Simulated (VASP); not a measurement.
# Sc3Ir (Pm-3m) in VASP: notebook, part 2 of 2

VASP 6.6.1. The steps go on from the part before.

## 3. Relaxation of cell and atoms, PBE

This run uses another cell than the first one, of 22.53 Å³/atom.

INCAR

```
SYSTEM = Sc3Ir
PREC = Accurate ; ENCUT = 500
EDIFF = 1E-7 ; ISMEAR = 0
SIGMA = 0.1 ; LREAL = .False.
LASPH = .True. ; NELM = 120
ALGO = Normal ; ISIF = 3
LWAVE = .False. ; LCHARG = .False.
GGA = PE ; IBRION = 2
NSW = 90 ; EDIFFG = -0.04
GGA_COMPAT = .False. ; NELMIN = 4
```

KPOINTS

```
regular mesh
0
Gamma
  4 4 4
  0 0 0
```

POSCAR

```
Sc3Ir
1.0
    4.4832922703      0.0000000000      0.0000000000
    0.0000000000      4.4832922703      0.0000000000
    0.0000000000      0.0000000000      4.4832922703
Sc Ir
3 1
Direct
    0.5000000000      0.0000000000      0.0000000000
    0.0000000000      0.5000000000      0.0000000000
    0.0000000000      0.0000000000      0.5000000000
    0.0000000000      0.0000000000      0.0000000000
```

Potentials or basis: VASP PAW PBE potentials, release 64 (Sc_sv, Ir).

Started as:

```console
$ cat potpaw_PBE.64/Sc_sv/POTCAR potpaw_PBE.64/Ir/POTCAR > POTCAR
$ mpirun -np 1 vasp_std > vasp.out
```

OUTCAR:

```text
SYSTEM = Sc3Ir
   PREC = Accurate
   ENCUT = 500
   EDIFF = 1E-7
   ISMEAR = 0
   LREAL = .False.
   LASPH = .True.
   NELM = 120
   ISIF = 3
   GGA = PE
   IBRION = 2
   NSW = 90
   EDIFFG = -0.04
   NELMIN = 4

 ion  position               nearest neighbor table
   1  0.500  0.000  0.000-   4 2.24   4 2.24   2 3.17   3 3.17   2 3.17   2 3.17   3 3.17   3 3.17
                             3 3.17   2 3.17
   2  0.000  0.500  0.000-   4 2.24   4 2.24   1 3.17   3 3.17   1 3.17   3 3.17   3 3.17   3 3.17
                             1 3.17   1 3.17
   3  0.000  0.000  0.500-   4 2.24   4 2.24   1 3.17   1 3.17   2 3.17   2 3.17   2 3.17   2 3.17
                             1 3.17   1 3.17
   4  0.000  0.000  0.000-   1 2.24   2 2.24   3 2.24   3 2.24   2 2.24   1 2.24

  LATTYP: Found a simple cubic cell.
 ALAT       =     4.4832922703

  Lattice vectors:

 A1 = (   4.4832922703,   0.0000000000,   0.0000000000)
 A2 = (   0.0000000000,   4.4832922703,   0.0000000000)
 A3 = (   0.0000000000,   0.0000000000,   4.4832922703)

Analysis of symmetry for initial positions (statically):
=====================================================================
 Subroutine PRICEL returns:
 Original cell was already a primitive cell.

 Routine SETGRP: Setting up the symmetry group for a
 simple cubic supercell.

 Subroutine GETGRP returns: Found 48 space group operations
 (whereof 48 operations were pure point group operations)
 out of a pool of 48 trial point group operations.

[... 138 lines left out ...]
  volume of cell :       90.11
 maximum number of plane-waves:      2320
 NGX is ok and might be reduce to    36

--------------------------------------- Ionic step        1  -------------------------------------------

 number of electron      42.0000003 magnetization

 Free energy of the ion-electron system (eV)
  ---------------------------------------------------
  ext. energy  EPLUGINS =         0.00000000
  ---------------------------------------------------
  free energy    TOTEN  =       -22.98236819 eV

  energy without entropy =      -22.94756450  energy(sigma->0) =      -22.96496634

 E-fermi :   4.4777     XC(G=0):  -9.9989

 val. band max:        4.4423657536   @ k =   0.5000   0.2500   0.2500
 cond. band min:       4.4787799207   @ k =   0.2500   0.0000   0.0000
 fundamental gap:      0.0364141671
 Fermi energy:         4.4776727965

 k-point     1 :       0.0000    0.0000    0.0000
  band No.  band energies     occupation
      1     -44.8526      2.00000
      2     -44.7724      2.00000
      3     -44.7724      2.00000
      4     -23.7278      2.00000
      5     -23.7278      2.00000
      6     -23.7278      2.00000
[... 420 lines left out ...]
--------------------------------------- Ionic step        5  -------------------------------------------

 number of electron      42.0000023 magnetization

 Free energy of the ion-electron system (eV)
  ---------------------------------------------------
  ext. energy  EPLUGINS =         0.00000000
  ---------------------------------------------------
  free energy    TOTEN  =       -27.68889683 eV

  energy without entropy =      -27.66020159  energy(sigma->0) =      -27.67454921

 E-fermi :   2.2445     XC(G=0):  -8.4283

 val. band max:        2.1755706585   @ k =   0.2500   0.2500   0.0000
 cond. band min:       2.2770386118   @ k =   0.2500   0.0000   0.0000
 fundamental gap:      0.1014679533
 Fermi energy:         2.2444579405

 k-point     1 :       0.0000    0.0000    0.0000
  band No.  band energies     occupation
      1     -48.0311      2.00000
      2     -48.0166      2.00000
      3     -48.0166      2.00000
      4     -26.7362      2.00000
      5     -26.7362      2.00000
      6     -26.7362      2.00000
[... 300 lines left out ...]
  FREE ENERGIE OF THE ION-ELECTRON SYSTEM (eV)
  ---------------------------------------------------
  free  energy   TOTEN  =       -27.6888968312 eV

  energy  without entropy=      -27.6602015859  energy(sigma->0) =      -27.67454921

 reached required accuracy - stopping structural energy minimisation
```

Run time: 2.4 min. Hardware: 1 thread of Intel Xeon (Emerald Rapids), shared host; peak memory 0.22 GiB.

What came out:

- Free energy: -27.6889 eV
- Relaxed volume: 33.31 Å³/atom
- Relaxed cell: a = 5.108 Å, b = 5.108 Å, c = 5.108 Å, α = 90.00°, β = 90.00°, γ = 90.00°
- Space group after relaxing (to 0.1 Å): Pm-3m (No. 221)
- Energy gained by relaxing: 1176.6 meV/atom
- Ionic steps: 5
- Pressure after relaxing: 0.0 GPa
- Band gap on the k mesh: zero (bands 21 and 22 overlap by 0.64 eV)

The path:
```
step  energy change (eV)  largest force (eV/Å)  pressure (GPa)  volume (Å³)
   1              0.0000                0.0000           48.15        90.11
   2             -1.0259                0.0000          -10.22       210.40
   3             -4.6915                0.0000           -1.39       136.69
   4             -4.7046                0.0000           -0.51       134.48
   5             -4.7065                0.0000            0.01       133.26
```

Final structure:
```
Sc Ir
1.0
     5.10778    0.00000    0.00000
     0.00000    5.10778    0.00000
     0.00000    0.00000    5.10778
Sc Ir
3 1
Direct
  0.50000 0.00000 0.00000
  0.00000 0.50000 0.00000
  0.00000 0.00000 0.50000
  0.00000 0.00000 0.00000
```

Caveat: the volume moved by over 15 % at a fixed basis, so the end points are rough; spin-orbit coupling is left out, which moves the levels of the heavy elements.

## 4. Single point, PBE

This run uses another cell than the first one, of 17.43 Å³/atom.

INCAR

```
SYSTEM = Sc3Ir
PREC = Accurate ; ENCUT = 500
EDIFF = 1E-6 ; ISMEAR = 0
SIGMA = 0.1 ; LREAL = .False.
LASPH = .True. ; NELM = 120
ALGO = Normal ; ISIF = 2
LWAVE = .False. ; LCHARG = .False.
GGA = PE ; NBANDS = 29
GGA_COMPAT = .False.
```

KPOINTS is that of step 3.

POSCAR

```
Sc3Ir
1.0
    4.1158100050      0.0000000000      0.0000000000
    0.0000000000      4.1158100050      0.0000000000
    0.0000000000      0.0000000000      4.1158100050
Sc Ir
3 1
Direct
    0.0000000000      0.5000000000      0.5000000000
    0.5000000000      0.0000000000      0.5000000000
    0.5000000000      0.5000000000      0.0000000000
    0.0000000000      0.0000000000      0.0000000000
```

Started as:

```console
$ cat potpaw_PBE.64/Sc_sv/POTCAR potpaw_PBE.64/Ir/POTCAR > POTCAR
$ mpirun -np 1 vasp_std > vasp.out
```

Run time: 20 s. Hardware: 1 thread of Intel Xeon 8481C, shared host; peak memory 0.17 GiB.

Results (log left out):

| Item | Value |
| --- | --- |
| Free energy | -28.7778 eV |
| Pressure | 13.3 GPa |
| Band gap on the k mesh | zero (bands 21 and 22 overlap by 0.81 eV) |

Levels at points of the mesh, in eV from the Fermi level:
```csv
k point,band 18,band 19,band 20,band 21,band 22,band 23,band 24,band 25
"(0.00, 0.00, 0.00)",-3.31,-3.04,0.62,0.62,0.62,2.19,2.19,3.02
"(0.50, 0.00, 0.00)",-2.50,-1.65,-1.54,-0.16,-0.11,-0.11,1.95,1.95
"(0.50, 0.50, 0.00)",-1.94,-1.94,-1.58,-0.61,-0.20,0.19,0.46,0.46
"(0.50, 0.50, 0.50)",-1.92,0.21,0.21,0.21,0.67,0.67,0.67,1.12
```

Caveat: the k points lie up to 0.38 Å⁻¹ apart, too coarse for converged energies and pressures of a metal; spin-orbit coupling is left out, which moves the levels of the heavy elements.

## 5. Summary

| task | cell | gap on the mesh (eV) | pressure (GPa) |
| --- | --- | --- | --- |
| single point | a = 4.272 Å, 4 atoms, atomic positions A | none | 0.1 |
| relaxation of cell and atoms | relaxed from a = 4.483 Å, 4 atoms, atomic positions B | none | 0.0 |
| single point | a = 4.116 Å, 4 atoms, atomic positions A | none | 13.3 |

Alike in all rows: level PBE; potentials or basis VASP PAW PBE potentials, release 64 (Sc_sv, Ir); no spin polarisation; k mesh 4 × 4 × 4; cutoff (eV) 500; smearing gaussian 0.1 eV.

Caveats: some runs use coarse meshes; spin-orbit coupling is left out, which moves the levels of the heavy elements; the volume moved by over 15 % at a fixed basis, so the end points are rough (at least some runs).

Total energies depend on the potentials used, so only differences within one code and one set of settings carry meaning.

The gap in the log of VASP goes by the Fermi energy; the results here count the filled bands.